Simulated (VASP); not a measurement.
# FeO (R-3m) in VASP: further runs

Runs on FeO. Level: PBE+U. Tasks: single point.

All numbers are computed with VASP 6.6.1; they aren't measurements. Logs are shortened: lines on timing, memory, paths and dates and some standing lists are left out, and cuts for length are marked.

### 1 The cell of the first run

It takes space group R-3m (No. 166, trigonal). The conventional cell has a = 3.035 Å, b = 3.035 Å, c = 7.547 Å, α = 90.00°, β = 90.00°, γ = 120.00°. Within 2.9 Å of Fe (site symmetry -3m) lie 6 O at 2.16 Å. Within 2.9 Å of O (site symmetry -3m) lie 6 Fe at 2.16 Å.

### 2 Single point, PBE+U, collinear spin, ferromagnetic start

The input, INCAR:

```
PREC     = Accurate       # precision mode
ENCUT    = 600            # plane-wave cutoff, eV
EDIFF    = 1E-6           # SCF threshold, eV
ISMEAR   = 0              # smearing method
SIGMA    = 0.03           # smearing width, eV
LREAL    = F              # projectors in reciprocal space
LASPH    = T              # aspherical terms in the spheres
NELM     = 200            # most SCF steps
ALGO     = Normal         # electronic algorithm
ISIF     = 2              # what is computed and relaxed
LWAVE    = F              # write WAVECAR
LCHARG   = T              # write CHGCAR
ISPIN    = 2              # spin polarisation
MAGMOM   = 4 0            # initial moments
LORBIT   = 11             # projections on sites
LMAXMIX  = 4              # l up to which the mixer works
LDAU     = T              # DFT+U
LDAUTYPE = 2            
LDAUL    = 2 -1           # shell
LDAUU    = 6.2 0          # U, eV
LDAUJ    = 0 0          
LDAUPRINT= 1            
GGA      = PE             # functional
LELF     = T              # ELF
LVHAR    = T            
NBANDS   = 18             # bands
GGA_COMPAT= F
```

The input, KPOINTS:

```
regular mesh
0
Gamma
  9 9 9
```

The input, POSCAR:

```
FeO
1.0
    1.5176813800      0.8762337500      2.5157933600
   -1.5176813800      0.8762337500      2.5157933600
    0.0000000000     -1.7524675000      2.5157933600
Fe O
1 1
Direct
    0.0000000000      0.0000000000      0.0000000000
    0.5000000000      0.5000000000      0.5000000000
```

Potentials or basis: VASP PAW PBE potentials, release 64 (Fe, O).

The run is started by

```bash
$ cat potpaw_PBE.64/Fe/POTCAR potpaw_PBE.64/O/POTCAR > POTCAR
$ mpirun -np 1 vasp_std > vasp.out
```

OUTCAR:

```text
PREC = Accurate
   ENCUT = 600
   EDIFF = 1E-6
   ISMEAR = 0
   LREAL = F
   LASPH = T
   NELM = 200
   ISIF = 2
   ISPIN = 2
   LORBIT = 11
   GGA = PE

 ion  position               nearest neighbor table
   1  0.000  0.000  0.000-   2 2.16   2 2.16   2 2.16   2 2.16   2 2.16   2 2.16
   2  0.500  0.500  0.500-   1 2.16   1 2.16   1 2.16   1 2.16   1 2.16   1 2.16

  LATTYP: Found a trigonal (rhomboedric) cell.
 ALAT       =     3.0660004217
 COS(alpha) =     0.5099427857

  Lattice vectors:

 A1 = (   1.5176813800,   0.8762337500,   2.5157933600)
 A2 = (  -1.5176813800,   0.8762337500,   2.5157933600)
 A3 = (   0.0000000000,  -1.7524675000,   2.5157933600)

Analysis of symmetry for initial positions (statically):
=====================================================================
 Subroutine PRICEL returns:
 Original cell was already a primitive cell.

 Routine SETGRP: Setting up the symmetry group for a
 trigonal (rhombohedral) supercell.

 Subroutine GETGRP returns: Found 12 space group operations
 (whereof 12 operations were pure point group operations)
 out of a pool of 12 trial point group operations.

The static configuration has the point symmetry D_3d.

Analysis of symmetry for dynamics (positions and initial velocities):
=====================================================================
 Subroutine PRICEL returns:
 Original cell was already a primitive cell.

 Routine SETGRP: Setting up the symmetry group for a
 trigonal (rhombohedral) supercell.

 Subroutine GETGRP returns: Found 12 space group operations
 (whereof 12 operations were pure point group operations)
 out of a pool of 12 trial point group operations.

The dynamic configuration has the point symmetry D_3d.

Analysis of structural, dynamic, and magnetic symmetry:
=====================================================================
 Subroutine PRICEL returns:
 Original cell was already a primitive cell.

 Routine SETGRP: Setting up the symmetry group for a
 trigonal (rhombohedral) supercell.

 Subroutine GETGRP returns: Found 12 space group operations
 (whereof 12 operations were pure point group operations)
 out of a pool of 12 trial point group operations.

The overall configuration has the point symmetry D_3d.

 Subroutine INISYM returns: Found 12 space group operations
 (whereof 12 operations are pure point group operations),
 and found     1 'primitive' translations

----------------------------------------------------------------------------------------

                                     Primitive cell

  volume of cell :      20.0737

  direct lattice vectors                    reciprocal lattice vectors
     1.517681380  0.876233750  2.515793360     0.329449914  0.190207997  0.132496309
    -1.517681380  0.876233750  2.515793360    -0.329449914  0.190207997  0.132496309
     0.000000000 -1.752467500  2.515793360     0.000000000 -0.380415994  0.132496309

  length of vectors
     3.066000422  3.066000422  3.066000419     0.402829492  0.402829492  0.402829493

  position of ions in fractional coordinates (direct lattice)
     0.000000000  0.000000000  0.000000000
     0.500000000  0.500000000  0.500000000

  ion indices of the primitive-cell ions
   primitive index   ion index
                 1           1
                 2           2

----------------------------------------------------------------------------------------
[... 62 lines left out ...]
   ISTART =      0    job   : 0-new  1-cont  2-samecut
   ICHARG =      2    charge: 1-file 2-atom 10-const
   ISPIN  =      2    spin polarized calculation?
   LNONCOLLINEAR =      F non collinear calculations
   LSORBIT =      F    spin-orbit coupling
   LASPH  =      T    aspherical Exc in radial PAW
   ENCUT  =  600.0 eV  44.10 Ry    6.64 a.u.   6.12  6.12  6.12*2*pi/ulx,y,z
   NELM   =    200;   NELMIN=  2; NELMDL= -5     # of ELM steps
   EDIFF  = 0.1E-05   stopping-criterion for ELM
   LREAL  =      F    real-space projection
   EDIFFG = 0.1E-04   stopping-criterion for IOM
   NSW    =      0    number of steps for IOM
   IBRION =     -1    ionic relax: 0-MD 1-quasi-New 2-CG
   NFREE  =      0    steps in history (QN), initial steepest desc. (CG)
   ISIF   =      2    stress and relaxation
   ISYM   =      2    0-nonsym 1-usesym 2-fastsym
   POTIM  = 0.5000    time-step for ionic-motion
   TEBEG  =    0.0;   TEEND  =   0.0 temperature during run
   PSTRESS=    0.0 pullay stress
   NELECT =      14.0000    total number of electrons
   NUPDOWN=      -1.0000    fix difference up-down
   EMIN   =  10.00;   EMAX   =-10.00  energy-range for DOS
   EFERMI =   0.00;   METHOD = LEGACY
   ISMEAR =     0;   SIGMA  =   0.03  broadening in eV -4-tet -1-fermi 0-gaus
   EFERMI_NEDOS =   21; number of points for ismear=-14 and -15
   IALGO  =     38    algorithm
   IMIX   =      4    mixing-type and parameters
     AMIX     =   0.40;   BMIX     =  1.00
     AMIX_MAG =   1.60;   BMIX_MAG =  1.00
  volume/ion in A,a.u.               =      10.04        67.73
  Fermi-wavevector in a.u.,A,eV,Ry     =   1.451806  2.743515 28.677551  2.107741
  Thomas-Fermi vector in A             =   2.569261
   LORBIT       =     11    0 simple, 1 ext, 2 COOP (PROOUT), +10 PAW based schemes
 LDA+U is selected, type is set to LDAUTYPE =  2
   angular momentum for each species LDAUL =     2   -1
   U (eV)           for each species LDAUU =   6.2  0.0
   J (eV)           for each species LDAUJ =   0.0  0.0
   GGA     = PE    functional components
   LHFCALC =     F    Hartree Fock is set to
   AEXX    =    0.0000 exact exchange contribution
   IVDW    =     0    specifies the selected vdW correction
   LEPSILON=     F    determine dielectric tensor
   LRPA    =     F    only Hartree local field effects (RPA)
 spin polarized calculation
 Gauss-broadening in eV      SIGMA  =   0.03
  energy-cutoff  :      600.00
  volume of cell :       20.07
 maximum number of plane-waves:       682
   NGX = 13   NGY = 13   NGZ = 13

atom =   1  type =  1  l = 2

 onsite density matrix

spin component  1

  0.9948  0.0000 -0.0000 -0.0251 -0.0000
  0.0000  1.0135  0.0000 -0.0000 -0.0251
 -0.0000  0.0000  0.9776  0.0000 -0.0000
 -0.0251 -0.0000  0.0000  1.0135  0.0000
 -0.0000 -0.0251 -0.0000  0.0000  0.9948

spin component  2

  0.2414 -0.0000  0.0000  0.1009 -0.0000
 -0.0000  0.1611 -0.0000  0.0000  0.1009
  0.0000 -0.0000  0.3091 -0.0000 -0.0000
  0.1009  0.0000 -0.0000  0.1611 -0.0000
 -0.0000  0.1009 -0.0000 -0.0000  0.2414

 occupancies and eigenvectors

  o =  0.0926  v =  0.0000  0.0000  0.0000  0.0000  0.0000  0.0000  0.8275 -0.0000 -0.0000 -0.5615      0.0000  0.0000  0.0000  0.0000  0.0000  0.0000  0.0000  0.0000  0.0000  0.0000
  o =  0.0926  v =  0.0000  0.0000  0.0000  0.0000  0.0000 -0.5615  0.0000 -0.0000  0.8275 -0.0000      0.0000  0.0000  0.0000  0.0000  0.0000  0.0000  0.0000  0.0000  0.0000  0.0000
  o =  0.3091  v =  0.0000  0.0000  0.0000  0.0000  0.0000  0.0000  0.0000  1.0000  0.0000  0.0000      0.0000  0.0000  0.0000  0.0000  0.0000  0.0000  0.0000  0.0000  0.0000  0.0000
  o =  0.3099  v =  0.0000  0.0000  0.0000  0.0000  0.0000 -0.0000  0.5615 -0.0000 -0.0000  0.8275      0.0000  0.0000  0.0000  0.0000  0.0000  0.0000  0.0000  0.0000  0.0000  0.0000
  o =  0.3099  v =  0.0000  0.0000  0.0000  0.0000  0.0000  0.8275  0.0000 -0.0000  0.5615  0.0000      0.0000  0.0000  0.0000  0.0000  0.0000  0.0000  0.0000  0.0000  0.0000  0.0000
  o =  0.9774  v =  0.0000 -0.5703 -0.0000  0.0000 -0.8215  0.0000  0.0000  0.0000  0.0000  0.0000      0.0000  0.0000  0.0000  0.0000  0.0000  0.0000  0.0000  0.0000  0.0000  0.0000
  o =  0.9774  v = -0.8215  0.0000 -0.0000 -0.5703 -0.0000  0.0000  0.0000  0.0000  0.0000  0.0000      0.0000  0.0000  0.0000  0.0000  0.0000  0.0000  0.0000  0.0000  0.0000  0.0000
  o =  0.9776  v =  0.0000 -0.0000  1.0000 -0.0000 -0.0000  0.0000  0.0000  0.0000  0.0000  0.0000      0.0000  0.0000  0.0000  0.0000  0.0000  0.0000  0.0000  0.0000  0.0000  0.0000
  o =  1.0310  v =  0.0000 -0.8215 -0.0000 -0.0000  0.5703  0.0000  0.0000  0.0000  0.0000  0.0000      0.0000  0.0000  0.0000  0.0000  0.0000  0.0000  0.0000  0.0000  0.0000  0.0000
  o =  1.0310  v = -0.5703 -0.0000  0.0000  0.8215  0.0000  0.0000  0.0000  0.0000  0.0000  0.0000      0.0000  0.0000  0.0000  0.0000  0.0000  0.0000  0.0000  0.0000  0.0000  0.0000

 number of electron      13.9999999 magnetization       4.0027683

 Free energy of the ion-electron system (eV)
  ---------------------------------------------------
  ext. energy  EPLUGINS =         0.00000000
  ---------------------------------------------------
  free energy    TOTEN  =       -12.01306022 eV

  energy without entropy =      -12.01220377  energy(sigma->0) =      -12.01263200

 E-fermi :   6.9281     XC(G=0): -12.1344

 val. band max:        6.9202754247   @ k =  -0.4444   0.4444   0.3333
 cond. band min:       6.9365793780   @ k =  -0.1111   0.4444   0.1111
 fundamental gap:      0.0163039534
 Fermi energy:         6.9281129237

 spin component 1

 k-point     1 :       0.0000    0.0000    0.0000
  band No.  band energies     occupation
      1     -14.2262      1.00000
      2      -1.1585      1.00000
      3      -1.1585      1.00000
      4      -0.9342      1.00000
      5      -0.8830      1.00000
      6      -0.8830      1.00000
[... 1001 lines left out ...]
     17      36.2719      0.00000
     18      36.2984      0.00000

 [... further k-points ...]
[... 5 lines left out ...]
  --------------------------------------------------------------------------------------
  -------------------------------------------------------------------------------------
  Total       -0.2118083     -0.2118083     -0.3498145      0.0000000      0.0000000      0.0000000
  in kB      -16.9054500    -16.9054498    -27.9203992      0.0000000      0.0000000      0.0000000
  external PRESSURE =     -20.5770997 kB  Pullay stress =       0.0000000 kB

 VOLUME and BASIS-vectors are now :
 -----------------------------------------------------------------------------
  energy-cutoff  :      600.00
  volume of cell :       20.07
      direct lattice vectors                 reciprocal lattice vectors
     1.517681380  0.876233750  2.515793360     0.329449914  0.190207997  0.132496309
    -1.517681380  0.876233750  2.515793360    -0.329449914  0.190207997  0.132496309
     0.000000000 -1.752467500  2.515793360     0.000000000 -0.380415994  0.132496309

 POSITION                                       TOTAL-FORCE (eV/Angst)
 -----------------------------------------------------------------------------------
      0.00000      0.00000      0.00000         0.000000     -0.000000     -0.000000
      0.00000      0.00000      3.77369        -0.000000      0.000000      0.000000
 -----------------------------------------------------------------------------------
    total drift:                               -0.000000      0.000000     -0.000000

  FREE ENERGIE OF THE ION-ELECTRON SYSTEM (eV)
  ---------------------------------------------------
  free  energy   TOTEN  =       -12.0130602178 eV

  energy  without entropy=      -12.0122037740  energy(sigma->0) =      -12.01263200

 total charge

# of ion       s       p       d       tot
------------------------------------------
    1        0.295   0.368   6.084   6.747
    2        1.548   3.468   0.000   5.016
--------------------------------------------------
tot          1.843   3.836   6.084  11.763

 magnetization (x)

# of ion       s       p       d       tot
------------------------------------------
    1        0.025   0.020   3.872   3.918
    2        0.017   0.141   0.000   0.158
--------------------------------------------------
tot          0.043   0.160   3.872   4.075
```

Run time: 76 s. Hardware: 1 thread of Intel Xeon (Emerald Rapids), shared host; peak memory 0.19 GiB.

What came out:

```yaml
Free_energy: -12.0131 eV
Pressure: -2.1 GPa
Band_gap_on_the_k_mesh: zero (filled and empty bands overlap)
Net_moment: 4.00 μB per cell
Site_moments: Fe +3.92; O +0.16 μB
Valence_electrons_inside_the_program's_atomic_spheres: Fe 6.75; O 5.02
```

Stress tensor (GPa, compression positive):
```
-1.69  0.00  0.00
 0.00 -1.69  0.00
 0.00  0.00 -2.79
```

Levels at points of the mesh, in eV from the Fermi level:
Spin up:
| k point | band 6 | band 7 | band 8 | band 9 | band 10 | band 11 | band 12 | band 13 |
| --- | --- | --- | --- | --- | --- | --- | --- | --- |
| (0.00, 0.00, 0.00) | -7.81 | -4.27 | -4.17 | -4.17 | -0.56 | 13.76 | 14.13 | 14.13 |
Spin down:
```
           k point  band 2  band 3  band 4  band 5  band 6  band 7  band 8  band 9
(0.00, 0.00, 0.00)   -3.96   -3.86   -3.86   -0.74   -0.65   -0.65    0.11    1.62
```

Eigenvalues of the final occupation matrices:
| site | spin | trace | eigenvalues |
| --- | --- | --- | --- |
| site 1 d | 1 | 4.99 | 0.98 0.98 0.98 1.03 1.03 |
| site 1 d | 2 | 1.11 | 0.09 0.09 0.31 0.31 0.31 |

Caveat: a cell with one magnetic atom can't hold antiferromagnetic order, which such compounds often take. The state reached can hang on the start; a lower one may exist.

### 3 Single point, PBE+U, collinear spin, ferromagnetic start

The input, INCAR:

```
SYSTEM = FeO
PREC = Accurate
ENCUT = 600
EDIFF = 1E-6
ISMEAR = 0
SIGMA = 0.03
LREAL = .FALSE.
LASPH = .TRUE.
NELM = 200
ALGO = Normal
ISIF = 2
LWAVE = .FALSE.
LCHARG = .FALSE.
ISPIN = 2
MAGMOM = 4 0
LORBIT = 11
LMAXMIX = 4
LDAU = .TRUE.
LDAUTYPE = 2
LDAUL = 2 -1
LDAUU = 6.2 0
LDAUJ = 0 0
LDAUPRINT = 1
GGA = PE
NBANDS = 18
GGA_COMPAT = .FALSE.
```

The input, KPOINTS:

```
regular mesh
0
G
  9 9 9
  0 0 0
```

POSCAR is that of step 2.

Potentials or basis: VASP PAW PBE potentials, release 64 (Fe, O).

The run is started by

```bash
$ cat potpaw_PBE.64/Fe/POTCAR potpaw_PBE.64/O/POTCAR > POTCAR
$ mpirun -np 1 vasp_std > vasp.out
```

It took 86 s on 1 thread of Intel Xeon (Emerald Rapids), shared host; peak memory 0.2 GiB.

It converged, with:

* Free energy: -12.0131 eV
* Pressure: -2.1 GPa
* Band gap on the k mesh: zero (filled and empty bands overlap)
* Net moment: 4.00 μB per cell
* Site moments: Fe +3.92; O +0.16 μB
* Valence electrons inside the program's atomic spheres: Fe 6.75; O 5.02

Stress tensor (GPa, compression positive):
```
-1.69  0.00  0.00
 0.00 -1.69  0.00
 0.00  0.00 -2.79
```

Levels at points of the mesh, in eV from the Fermi level:
Spin up:
| k point | band 6 | band 7 | band 8 | band 9 | band 10 | band 11 | band 12 | band 13 |
| --- | --- | --- | --- | --- | --- | --- | --- | --- |
| (0.00, 0.00, 0.00) | -7.81 | -4.27 | -4.17 | -4.17 | -0.56 | 13.76 | 14.13 | 14.13 |
Spin down:
| k point | band 2 | band 3 | band 4 | band 5 | band 6 | band 7 | band 8 | band 9 |
| --- | --- | --- | --- | --- | --- | --- | --- | --- |
| (0.00, 0.00, 0.00) | -3.96 | -3.86 | -3.86 | -0.74 | -0.65 | -0.65 | 0.11 | 1.62 |

Eigenvalues of the final occupation matrices:
```csv
site,spin,trace,eigenvalues
site 1 d,1,4.99,0.98 0.98 0.98 1.03 1.03
site 1 d,2,1.11,0.09 0.09 0.31 0.31 0.31
```

Caveat: a cell with one magnetic atom can't hold antiferromagnetic order, which such compounds often take. The state reached can hang on the start; a lower one may exist.
